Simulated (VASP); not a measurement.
Wanted: the native input for a VASP 6.6.1 run.

```yaml
Task: single point
Functional: PBE
Potentials_or_basis: VASP PAW PBE potentials, release 64 (Ta_pv, F)
Cutoff: 520 eV
k_mesh: 14 × 14 × 14
Occupations: gaussian, width 0.15 eV
Spin: no spin polarisation
Dipole_correction: no
Further_INCAR_settings: ALGO = Fast; EDIFF = 1e-06; NBANDS = 24
```

The structure of TaF3 lies in POSCAR:

```
TaF3
1.0
    3.9034647783     -0.0932568377     -0.0932568377
   -0.0932568377      3.9034647783     -0.0932568377
   -0.0932568377     -0.0932568377      3.9034647783
Ta F
1 3
Direct
    0.0000000000      0.0000000000      0.0000000000
    0.5000000000      0.0000000000      0.0000000000
    0.0000000000      0.5000000000      0.0000000000
    0.0000000000      0.0000000000      0.5000000000
```

This cell differs from its parent crystal: ratio of the length along [111] to the lengths across it x 0.93, volume and fractional coordinates fixed.

The input as run:

INCAR

```
PREC = Accurate
ENCUT = 520
EDIFF = 1E-6
ISMEAR = 0
SIGMA = 0.15
LREAL = F
LASPH = T
NELM = 60
ALGO = Fast
ISIF = 2
LWAVE = F
LCHARG = F
GGA = PE
NBANDS = 24
```

KPOINTS

```
Automatic mesh
0
Gamma
  14 14 14
```

Potentials or basis: VASP PAW PBE potentials, release 64 (Ta_pv, F).

Launch:

```console
$ cat potpaw_PBE.64/Ta_pv/POTCAR potpaw_PBE.64/F/POTCAR > POTCAR
$ mpirun -np 1 vasp_std > vasp.out
```

It gave:

* Pressure: 25.2 GPa
* Band gap on the k mesh: zero (bands 16 and 17 overlap by 2.92 eV)

Caveat: the cell stands under pressure; spin-orbit coupling is left out, which moves the levels of the heavy elements.

Run time: 9.9 min on 1 thread of Oxide Virtual Turin-like Processor, on a shared host, peak memory 0.4 GiB.
